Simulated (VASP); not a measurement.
A run of VASP 6.6.1:

Contents of POSCAR:

```
N
1.0
    2.5549474834      0.0000000000      0.0000000000
   -1.2774737417      2.2126494259      0.0000000000
    0.0000000000      0.0000000000      2.4361844273
N
2
Direct
    0.6666666667      0.3333333333      0.2500000000
    0.3333333333      0.6666666667      0.7500000000
```

The input INCAR.step1:

```
SYSTEM = N
PREC = Accurate ; ENCUT = 660
ISMEAR = -1 ; SIGMA = 0.02
LREAL = .FALSE. ; LASPH = .TRUE.
NELM = 120 ; NBANDS = 12
GGA = PE ; ALGO = Normal
EDIFF = 1E-5 ; LWAVE = .TRUE.
LCHARG = .FALSE. ; GGA_COMPAT = .FALSE.
```

The input INCAR.step2:

```
SYSTEM = N
PREC = Accurate ; ENCUT = 660
EDIFF = 1E-6 ; ISMEAR = -1
SIGMA = 0.02 ; LREAL = .FALSE.
LASPH = .TRUE. ; NELM = 120
ALGO = Normal ; ISIF = 2
LWAVE = .FALSE. ; LCHARG = .FALSE.
METAGGA = R2SCAN ; LMIXTAU = .TRUE.
NBANDS = 12 ; ISTART = 1
GGA_COMPAT = .FALSE.
```

KPOINTS

```
Automatic mesh
0
G
  12 12 10
  0 0 0
```

Potentials or basis: VASP PAW PBE potentials, release 64 (N).

Launch:

```sh
$ cat potpaw_PBE.64/N/POTCAR > POTCAR
$ cp INCAR.step1 INCAR
$ mpirun -np 1 vasp_std > vasp.out
$ cp INCAR.step2 INCAR
$ mpirun -np 1 vasp_std > vasp.out
```

Hardware: 1 thread of Intel Xeon 8259CL, on a shared host.

Estimate the wall time of this run.

Wall time 100 s on 1 thread of Intel Xeon 8259CL (shared host), peak memory 0.14 GiB. Counts: k points 114.
